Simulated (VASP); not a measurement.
# Mg3SnO4 (P4mm) in VASP: single point with PBE

Aim: the single point of Mg3SnO4 with PBE.

Program: VASP 6.6.1. These are calculated values, not measurements. Logs are shortened: lines on timing, memory, paths and dates and some standing lists are left out, and cuts for length are marked.

## (1) The cell of the first run

It takes space group P4mm (No. 99, tetragonal). The conventional cell has a = 5.697 Å, b = 5.697 Å, c = 5.396 Å, α = 90.00°, β = 90.00°, γ = 90.00°. Within 2.7 Å of Mg (site symmetry 2mm) lie 4 O at 2.03 Å. Mg (site symmetry 4mm) has 4 O at 2.17 Å and 2 Sn at 2.49 to 2.90 Å and 4 Mg at 3.09 Å within 3.1 Å. Within 3.0 Å of Sn (site symmetry 4mm) lie 4 O at 2.19 Å and 2 Mg at 2.49 to 2.90 Å. Within 2.7 Å of O (site symmetry m) lie 3 Mg at 2.03 to 2.17 Å and 1 Sn at 2.19 Å and 2 O at 2.53 Å.

The cell was generated, and may not be a known phase.

## (2) Single point, PBE

INCAR

```
SYSTEM = Mg3SnO4
PREC     = Accurate       ! precision mode
ENCUT    = 600            ! plane-wave cutoff, eV
EDIFF    = 1E-6           ! SCF threshold, eV
ISMEAR   = 0              ! smearing method
SIGMA    = 0.15           ! smearing width, eV
LREAL    = .False.        ! projectors in reciprocal space
LASPH    = .True.         ! aspherical terms in the spheres
NELM     = 120            ! most SCF steps
ALGO     = Normal         ! electronic algorithm
ISIF     = 2              ! what is computed and relaxed
LWAVE    = .False.        ! write WAVECAR
LCHARG   = .False.        ! write CHGCAR
GGA      = PE             ! functional
NBANDS   = 32             ! bands
GGA_COMPAT= .False.
```

KPOINTS

```
Automatic mesh
0
Gamma
  3 3 2
  0 0 0
```

POSCAR

```
Mg3SnO4
1.0
    5.6968682585      0.0000000000      0.0000000000
    0.0000000000      5.6968682585      0.0000000000
    0.0000000000      0.0000000000      5.3958718126
Mg Sn O
3 1 4
Direct
    0.5000000000      0.0000000000     -0.1114437369
    0.0000000000      0.5000000000     -0.1114437369
    0.5000000000      0.5000000000      0.6655181604
    0.5000000000      0.5000000000      1.1274456097
    0.7220653113      0.7220653113      0.8918684334
    0.2779346887      0.2779346887      0.8918684334
    0.2779346887      0.7220653113      0.8918684334
    0.7220653113      0.2779346887      0.8918684334
```

Potentials or basis: VASP PAW PBE potentials, release 64 (Mg, Sn_d, O).

Launch:

```
> cat potpaw_PBE.64/Mg/POTCAR potpaw_PBE.64/Sn_d/POTCAR potpaw_PBE.64/O/POTCAR > POTCAR
> mpirun -np 1 vasp_std > vasp.out
```

OUTCAR:

```text
SYSTEM = Mg3SnO4
   PREC = Accurate
   ENCUT = 600
   EDIFF = 1E-6
   ISMEAR = 0
   LREAL = .False.
   LASPH = .True.
   NELM = 120
   ISIF = 2
   GGA = PE

 ion  position               nearest neighbor table
   1  0.500  0.000  0.889-   5 2.03   6 2.03   7 2.03   8 2.03   3 3.09   3 3.09   4 3.13   4 3.13

   2  0.000  0.500  0.889-   5 2.03   6 2.03   7 2.03   8 2.03   3 3.09   3 3.09   4 3.13   4 3.13

   3  0.500  0.500  0.666-   5 2.17   6 2.17   7 2.17   8 2.17   4 2.49   4 2.90   1 3.09   2 3.09
                             1 3.09   2 3.09
   4  0.500  0.500  0.127-   5 2.19   6 2.19   7 2.19   8 2.19   3 2.49   3 2.90   2 3.13   1 3.13
                             1 3.13   2 3.13
   5  0.722  0.722  0.892-   1 2.03   2 2.03   3 2.17   4 2.19
   6  0.278  0.278  0.892-   1 2.03   2 2.03   3 2.17   4 2.19
   7  0.278  0.722  0.892-   1 2.03   2 2.03   3 2.17   4 2.19
   8  0.722  0.278  0.892-   1 2.03   2 2.03   3 2.17   4 2.19

  LATTYP: Found a simple tetragonal cell.
 ALAT       =     5.6968682585
 C/A-ratio  =     0.9471645767

  Lattice vectors:

 A1 = (   5.6968682585,   0.0000000000,   0.0000000000)
 A2 = (   0.0000000000,   5.6968682585,   0.0000000000)
 A3 = (   0.0000000000,   0.0000000000,   5.3958718126)

Analysis of symmetry for initial positions (statically):
=====================================================================
 Subroutine PRICEL returns:
 Original cell was already a primitive cell.

 Routine SETGRP: Setting up the symmetry group for a
 simple tetragonal supercell.

 Subroutine GETGRP returns: Found  8 space group operations
 (whereof  8 operations were pure point group operations)
 out of a pool of 16 trial point group operations.

The static configuration has the point symmetry C_4v.

Analysis of symmetry for dynamics (positions and initial velocities):
=====================================================================
 Subroutine PRICEL returns:
 Original cell was already a primitive cell.

 Routine SETGRP: Setting up the symmetry group for a
 simple tetragonal supercell.

 Subroutine GETGRP returns: Found  8 space group operations
 (whereof  8 operations were pure point group operations)
 out of a pool of 16 trial point group operations.

The dynamic configuration has the point symmetry C_4v.

 Subroutine INISYM returns: Found  8 space group operations
 (whereof  8 operations are pure point group operations),
 and found     1 'primitive' translations

----------------------------------------------------------------------------------------

                                     Primitive cell

  volume of cell :     175.1193

  direct lattice vectors                    reciprocal lattice vectors
     5.696868259  0.000000000  0.000000000     0.175535040  0.000000000  0.000000000
     0.000000000  5.696868259  0.000000000     0.000000000  0.175535040  0.000000000
     0.000000000  0.000000000  5.395871813     0.000000000  0.000000000  0.185326864

  length of vectors
     5.696868259  5.696868259  5.395871813     0.175535040  0.175535040  0.185326864

  position of ions in fractional coordinates (direct lattice)
     0.500000000  0.000000000  0.888556263
     0.000000000  0.500000000  0.888556263
     0.500000000  0.500000000  0.665518160
     0.500000000  0.500000000  0.127445610
     0.722065311  0.722065311  0.891868433
     0.277934689  0.277934689  0.891868433
     0.277934689  0.722065311  0.891868433
     0.722065311  0.277934689  0.891868433

  ion indices of the primitive-cell ions
   primitive index   ion index
                 1           1
                 2           2
                 3           3
                 4           4
                 5           5
                 6           6
                 7           7
                 8           8

----------------------------------------------------------------------------------------

 KPOINTS: Automatic mesh

Automatic generation of k-mesh.
 Grid dimensions read from file:
 generate k-points for:    3    3    2

 Generating k-lattice:

  Cartesian coordinates                     Fractional coordinates (reciprocal lattice)
     0.058511680  0.000000000  0.000000000     0.333333333  0.000000000  0.000000000
     0.000000000  0.058511680  0.000000000     0.000000000  0.333333333  0.000000000
     0.000000000  0.000000000  0.092663432     0.000000000  0.000000000  0.500000000

  Length of vectors
     0.058511680  0.058511680  0.092663432

  Shift w.r.t. Gamma in fractional coordinates (k-lattice)
     0.000000000  0.000000000  0.000000000

 Subroutine IBZKPT returns following result:
 ===========================================

 Found      6 irreducible k-points:

 Following reciprocal coordinates:
            Coordinates               Weight
  0.000000  0.000000  0.000000      1.000000
  0.333333  0.000000  0.000000      4.000000
  0.333333  0.333333  0.000000      4.000000
  0.000000  0.000000  0.500000      1.000000
  0.333333  0.000000  0.500000      4.000000
  0.333333  0.333333  0.500000      4.000000
   k-points           NKPTS =      6   k-points in BZ     NKDIM =      6   number of bands    NBANDS=     32
   number of dos      NEDOS =    301   number of ions     NIONS =      8
   total plane-waves  NPLWV = 110592
   dimension x,y,z NGX =    48 NGY =   48 NGZ =   48
   dimension x,y,z NGXF=    96 NGYF=   96 NGZF=   96
   ions per type =               3   1   4
   NGX,Y,Z   is equivalent  to a cutoff of  14.01, 14.01, 14.79 a.u.
   NGXF,Y,Z  is equivalent  to a cutoff of  28.01, 28.01, 29.58 a.u.
 SYSTEM =  Mg3SnO4
   PREC   = accura    normal or accurate (medium, high low for compatibility)
   ISTART =      0    job   : 0-new  1-cont  2-samecut
   ICHARG =      2    charge: 1-file 2-atom 10-const
   ISPIN  =      1    spin polarized calculation?
   LNONCOLLINEAR =      F non collinear calculations
   LSORBIT =      F    spin-orbit coupling
   LASPH  =      T    aspherical Exc in radial PAW
   ENCUT  =  600.0 eV  44.10 Ry    6.64 a.u.  11.38 11.38 10.78*2*pi/ulx,y,z
   NELM   =    120;   NELMIN=  2; NELMDL= -5     # of ELM steps
   EDIFF  = 0.1E-05   stopping-criterion for ELM
   LREAL  =      F    real-space projection
   EDIFFG = 0.1E-04   stopping-criterion for IOM
   NSW    =      0    number of steps for IOM
   IBRION =     -1    ionic relax: 0-MD 1-quasi-New 2-CG
   NFREE  =      0    steps in history (QN), initial steepest desc. (CG)
   ISIF   =      2    stress and relaxation
   ISYM   =      2    0-nonsym 1-usesym 2-fastsym
   POTIM  = 0.5000    time-step for ionic-motion
   TEBEG  =    0.0;   TEEND  =   0.0 temperature during run
   PSTRESS=    0.0 pullay stress
   NELECT =      44.0000    total number of electrons
   NUPDOWN=      -1.0000    fix difference up-down
   EMIN   =  10.00;   EMAX   =-10.00  energy-range for DOS
   EFERMI =   0.00;   METHOD = LEGACY
   ISMEAR =     0;   SIGMA  =   0.15  broadening in eV -4-tet -1-fermi 0-gaus
   EFERMI_NEDOS =   21; number of points for ismear=-14 and -15
   IALGO  =     38    algorithm
   IMIX   =      4    mixing-type and parameters
     AMIX     =   0.40;   BMIX     =  1.00
     AMIX_MAG =   1.60;   BMIX_MAG =  1.00
  volume/ion in A,a.u.               =      21.89       147.72
  Fermi-wavevector in a.u.,A,eV,Ry     =   1.033033  1.952150 14.519568  1.067158
  Thomas-Fermi vector in A             =   2.167260
   LORBIT       =      0    0 simple, 1 ext, 2 COOP (PROOUT), +10 PAW based schemes
   GGA     = PE    functional components
   LHFCALC =     F    Hartree Fock is set to
   AEXX    =    0.0000 exact exchange contribution
   IVDW    =     0    specifies the selected vdW correction
   LEPSILON=     F    determine dielectric tensor
   LRPA    =     F    only Hartree local field effects (RPA)
 non-spin polarized calculation
 Gauss-broadening in eV      SIGMA  =   0.15
  energy-cutoff  :      600.00
  volume of cell :      175.12
 maximum number of plane-waves:      5889
 NGX is ok and might be reduce to    48

 number of electron      44.0000002 magnetization

 Free energy of the ion-electron system (eV)
  ---------------------------------------------------
  ext. energy  EPLUGINS =         0.00000000
  ---------------------------------------------------
  free energy    TOTEN  =       -41.90021892 eV

  energy without entropy =      -41.90021892  energy(sigma->0) =      -41.90021892

 E-fermi :   1.0920     XC(G=0):  -7.1167

 val. band max:        0.4046972836   @ k =   0.0000   0.0000   0.0000
 cond. band min:       2.4683992448   @ k =   0.3333   0.0000   0.0000
 fundamental gap:      2.0637019612
 Fermi energy:         1.0919707099

 k-point     1 :       0.0000    0.0000    0.0000
  band No.  band energies     occupation
      1     -20.2960      2.00000
      2     -20.2960      2.00000
      3     -20.2801      2.00000
      4     -20.2118      2.00000
      5     -20.2046      2.00000
      6     -17.1131      2.00000
[... 24 lines left out ...]
     31       8.7124      0.00000
     32       8.7179      0.00000

 k-point     2 :       0.3333    0.0000    0.0000
  band No.  band energies     occupation
      1     -20.2982      2.00000
      2     -20.2957      2.00000
      3     -20.2805      2.00000
      4     -20.2118      2.00000
      5     -20.2043      2.00000
      6     -17.0340      2.00000
[... 24 lines left out ...]
     31       8.2083      0.00000
     32       8.2978      0.00000

 k-point     3 :       0.3333    0.3333    0.0000
  band No.  band energies     occupation
      1     -20.2978      2.00000
      2     -20.2978      2.00000
      3     -20.2810      2.00000
      4     -20.2117      2.00000
      5     -20.2039      2.00000
      6     -16.9553      2.00000
[... 24 lines left out ...]
     31       8.2407      0.00000
     32       9.8691      0.00000

 k-point     4 :       0.0000    0.0000    0.5000
  band No.  band energies     occupation
      1     -20.2966      2.00000
      2     -20.2966      2.00000
      3     -20.2799      2.00000
      4     -20.2073      2.00000
      5     -20.2046      2.00000
      6     -17.1062      2.00000
[... 24 lines left out ...]
     31       7.8399      0.00000
     32       8.3159      0.00000

 k-point     5 :       0.3333    0.0000    0.5000
  band No.  band energies     occupation
      1     -20.2988      2.00000
      2     -20.2963      2.00000
      3     -20.2803      2.00000
      4     -20.2073      2.00000
      5     -20.2042      2.00000
      6     -17.0273      2.00000
[... 24 lines left out ...]
     31       8.1625      0.00000
     32       8.6656      0.00000

 k-point     6 :       0.3333    0.3333    0.5000
  band No.  band energies     occupation
      1     -20.2985      2.00000
      2     -20.2984      2.00000
      3     -20.2808      2.00000
      4     -20.2072      2.00000
      5     -20.2039      2.00000
      6     -16.9488      2.00000
[... 24 lines left out ...]
     31       8.3284      0.00000
     32       9.1224      0.00000

------------------------ aborting loop because EDIFF is reached ----------------------------------------

  FORCE on cell =-STRESS in cart. coord.  units (eV):
  Direction    XX          YY          ZZ          XY          YZ          ZX
  --------------------------------------------------------------------------------------
  -------------------------------------------------------------------------------------
  Total       -0.6373925     -0.6373925      0.0360567      0.0000000      0.0000000     -0.0000000
  in kB       -5.8315444     -5.8315444      0.3298852      0.0000000      0.0000000     -0.0000000
  external PRESSURE =      -3.7777345 kB  Pullay stress =       0.0000000 kB

 VOLUME and BASIS-vectors are now :
 -----------------------------------------------------------------------------
  energy-cutoff  :      600.00
  volume of cell :      175.12
      direct lattice vectors                 reciprocal lattice vectors
     5.696868259  0.000000000  0.000000000     0.175535040  0.000000000  0.000000000
     0.000000000  5.696868259  0.000000000     0.000000000  0.175535040  0.000000000
     0.000000000  0.000000000  5.395871813     0.000000000  0.000000000  0.185326864

 POSITION                                       TOTAL-FORCE (eV/Angst)
 -----------------------------------------------------------------------------------
      2.84843      0.00000      4.79454         0.000000      0.000000      0.011056
      0.00000      2.84843      4.79454         0.000000      0.000000      0.011056
      2.84843      2.84843      3.59105         0.000000      0.000000     -0.012671
      2.84843      2.84843      0.68768         0.000000     -0.000000      0.073288
      4.11351      4.11351      4.81241         0.030484      0.030484     -0.020682
      1.58336      1.58336      4.81241        -0.030484     -0.030484     -0.020682
      1.58336      4.11351      4.81241        -0.030484      0.030484     -0.020682
      4.11351      1.58336      4.81241         0.030484     -0.030484     -0.020682
 -----------------------------------------------------------------------------------
    total drift:                               -0.000000      0.000000     -0.001187

  FREE ENERGIE OF THE ION-ELECTRON SYSTEM (eV)
  ---------------------------------------------------
  free  energy   TOTEN  =       -41.9002189167 eV

  energy  without entropy=      -41.9002189166  energy(sigma->0) =      -41.90021892
```

It took 54 s on 1 thread of Intel Xeon 8481C, shared host; peak memory 0.34 GiB.

What came out:

```yaml
Free_energy: -41.9002 eV
Pressure: -0.4 GPa
Largest_force: 0.073 eV/Å
Band_gap_on_the_k_mesh: 2.06 eV (least direct gap 2.25 eV)
```

Forces on the atoms (eV/Å):
```
Mg   0.000  0.000  0.011
Mg   0.000  0.000  0.011
Mg   0.000  0.000 -0.013
Sn   0.000  0.000  0.073
O    0.030  0.030 -0.021
O   -0.030 -0.030 -0.021
O   -0.030  0.030 -0.021
O    0.030 -0.030 -0.021
```

Levels at points of the mesh, in eV from the valence-band top:
| k point | band 18 | band 19 | band 20 | band 21 | band 22 | band 23 | band 24 | band 25 | band 26 | band 27 |
| --- | --- | --- | --- | --- | --- | --- | --- | --- | --- | --- |
| (0.00, 0.00, 0.00) | -1.13 | -0.67 | -0.65 | -0.65 | 0.00 | 3.28 | 3.28 | 3.46 | 4.45 | 5.18 |
| (0.00, 0.00, 0.50) | -1.05 | -0.67 | -0.65 | -0.65 | 0.00 | 2.25 | 4.21 | 4.23 | 4.23 | 4.49 |

Caveat: the k points lie up to 0.58 Å⁻¹ apart; spin-orbit coupling is left out, which moves the levels of the heavy elements.
